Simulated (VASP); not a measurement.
Runs of VASP 6.6.1 on P. It takes space group R-3m (No. 166, trigonal). The conventional cell has a = 3.451 Å, b = 3.451 Å, c = 9.389 Å, α = 90.00°, β = 90.00°, γ = 120.00°. Within 3.0 Å of P (site symmetry 3m) lie 6 P at 2.29 to 2.82 Å. 

```csv
task,level,cell,k mesh,cutoff (eV),grid for exact exchange (PRECFOCK),share of exact exchange,screening parameter,gap on the mesh (eV),pressure (GPa),relaxed volume (Å³/atom),largest force (eV/Å)
relaxation of cell and atoms,r2SCAN,relaxed to 30 GPa,9 × 9 × 9,600,-,-,-,none,29.9,-,0.01
single point,PBE-based screened hybrid with 10 % exact exchange,as given,5 × 5 × 5,520,Normal,0.1,0.2 1/Å,none,0.5,-,0.08
single point,PBE-based screened hybrid with 25 % exact exchange,as given,5 × 5 × 5,520,Normal,0.25,0.2 1/Å,none,(a),-,0.27
relaxation of cell and atoms,r2SCAN+D3(BJ),relaxed,9 × 9 × 9,600,-,-,-,none,0.0,15.56,-
relaxation of cell and atoms,r2SCAN+D4,relaxed,9 × 9 × 9,600,-,-,-,none,0.0,(b),0.01
relaxation of cell and atoms,r2SCAN,relaxed,9 × 9 × 9,600,-,-,-,none,0.0,16.21,-
single point,PBE-based screened hybrid with 15 % exact exchange,as given,5 × 5 × 5,520,Normal,0.15,0.2 1/Å,none,-0.2,-,0.14
relaxation of cell and atoms,r2SCAN+rVV10,relaxed,9 × 9 × 9,600,-,-,-,none,0.0,15.94,-
```

Alike in all rows: potentials or basis VASP PAW PBE potentials, release 64 (P); no spin polarisation; smearing fermi-dirac 0.05 eV.

Question: Fill in the values left out.

Answer: (a) -1.5; (b) 15.74.

Caveats: some runs use coarse meshes; the PAW data sets were made with another functional, which shifts forces and pressure a little; the cell is relaxed towards a set pressure, so the run minimises the enthalpy, not the energy (at least some runs); the volume moved by over 15 % at a fixed basis, so the end points are rough (at least some runs).

A gap of «none» marks levels without a gap at the run's occupations.

Time and hardware: 8 timed runs behind this (inputs of 2 atoms) took 2.3 to 14 min of wall time each (median 7.9 min), on one MPI rank of AMD EPYC 9R45 (Zen 5) or Intel Xeon Platinum 8259CL (Skylake/Cascade Lake). Of these: r2SCAN+D4 cell relaxation, 5.9 min; r2SCAN cell relaxation (2 runs), 2.3 to 12 min each; r2SCAN+D3(BJ) cell relaxation, 7.3 min. Launch command: `mpirun -np 1 vasp_std > vasp.out`. This isn't a like-for-like benchmark. The hosts were shared with other jobs.
